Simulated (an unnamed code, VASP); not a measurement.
# In2O3 in VASP and in the unnamed code

Contents of INCAR:

```
SYSTEM = In2O3
ALGO = Normal ; EDIFF = 1E-7
ENCUT = 520 ; GGA = PE
ISIF = 2 ; ISMEAR = -1
LASPH = .TRUE. ; LCHARG = .TRUE.
LELF = .TRUE. ; LREAL = .FALSE.
LVHAR = .TRUE. ; LWAVE = .FALSE.
NBANDS = 55 ; NELM = 100
PREC = Accurate ; SIGMA = 0.02
```

KPOINTS

```
k-points
0
G
  6 6 6
  0 0 0
```

Contents of POSCAR:

```
In2O3
1.0
    2.8365217899      1.6376666190      4.9990628420
   -2.8365217899      1.6376666190      4.9990628420
    0.0000000000     -3.2753332379      4.9990628420
In O
4 6
Direct
    0.6440212614      0.6440212614      0.6440212614
    0.8559787386      0.8559787386      0.8559787386
    0.3559787386      0.3559787386      0.3559787386
    0.1440212614      0.1440212614      0.1440212614
    0.0470990203      0.7500000000      0.4529009797
    0.7500000000      0.4529009797      0.0470990203
    0.4529009797      0.0470990203      0.7500000000
    0.9529009797      0.2500000000      0.5470990203
    0.5470990203      0.9529009797      0.2500000000
    0.2500000000      0.5470990203      0.9529009797
```

Input for the unnamed code:

```yaml
crystal:
  lattice:
    - [2.8365217899, 1.637666619, 4.999062842]
    - [-2.8365217899, 1.637666619, 4.999062842]
    - [0.0, -3.2753332379, 4.999062842]
  atoms:
    - { symbol: In, position: [0.6440212614, 0.6440212614, 0.6440212614] }
    - { symbol: In, position: [0.8559787386, 0.8559787386, 0.8559787386] }
    - { symbol: In, position: [0.3559787386, 0.3559787386, 0.3559787386] }
    - { symbol: In, position: [0.1440212614, 0.1440212614, 0.1440212614] }
    - { symbol: O, position: [0.0470990203, 0.75, 0.4529009797] }
    - { symbol: O, position: [0.75, 0.4529009797, 0.0470990203] }
    - { symbol: O, position: [0.4529009797, 0.0470990203, 0.75] }
    - { symbol: O, position: [0.9529009797, 0.25, 0.5470990203] }
    - { symbol: O, position: [0.5470990203, 0.9529009797, 0.25] }
    - { symbol: O, position: [0.25, 0.5470990203, 0.9529009797] }
kpoints:
  mp_grid: { grid: [6, 6, 6] }
  band_path:
    path:
      - [0.0, 0.0, 0.0]
      - [0.5, 0.5, 0.5]
      - [0.7617877973, 0.2382122027, 0.5]
      - [0.5, -0.2382122027, 0.2382122027]
      - [0.5, 0.0, 0.0]
      - [0.3691061014, -0.3691061014, 0.0]
      - [0.6308938986, 0.0, 0.3691061014]
      - [0.5, 0.0, 0.5]
      - [0.0, 0.1875, -0.1875]
    npoints: 1
hamiltonian:
  xc: pbe
scf:
  occupations: { method: fermi_dirac, width: 0.02 }
  n_extra_bands: 6
output:
  forces: true
  stress: true
  eigenvalues: true
```

Change from the starting cell: hydrostatic strain +3.0%.

Alike in both runs: task single point; functional PBE; k mesh 6 × 6 × 6; occupations fermi-dirac, width 0.02 eV; no spin polarisation.

```csv
,VASP,unnamed code
version,VASP 6.6.1,unnamed code
potentials or method,"VASP PAW PBE potentials, release 64 (In_d, O)","plane waves, PAW"
plane-wave cutoff (eV),520,420
valence electrons in the cell,88,88
```

The unnamed code gave:

* pressure (GPa): -6.8
* traceless stress, the component that is largest in VASP (GPa): 1.27
* rms of the force components (eV/Å): 0.034

Question: What did VASP give for the same quantities?

Answer: Pressure (GPa): -6.5; traceless stress, the component that is largest in VASP (GPa): 1.18; rms of the force components (eV/Å): 0.030.

Atom by atom the forces differ by 0.004 eV/Å (rms over components). The functional is the same, so the differences come from potentials, cutoffs and numerics.

Cost of the runs:

|  | VASP | unnamed code |
| --- | --- | --- |
| wall time | not given | 5.2 s |
| run on | 1 core | 2 threads |
| processor | Intel Xeon Platinum 8559C (Emerald Rapids) | AMD EPYC 7R13 (Zen 3) |
| launch command | `mpirun -np 1 vasp_std > vasp.out` | `dft run input.yaml --threads 2 --pin off --max-ram 29491MiB --backend cpu --events-out ev --progress --plain --runs-dir out` |

Each run was timed once on a shared host, so it is rough. A run may also have computed things that aren't shown. The unnamed code was a development build. These times show the scale of the cost.
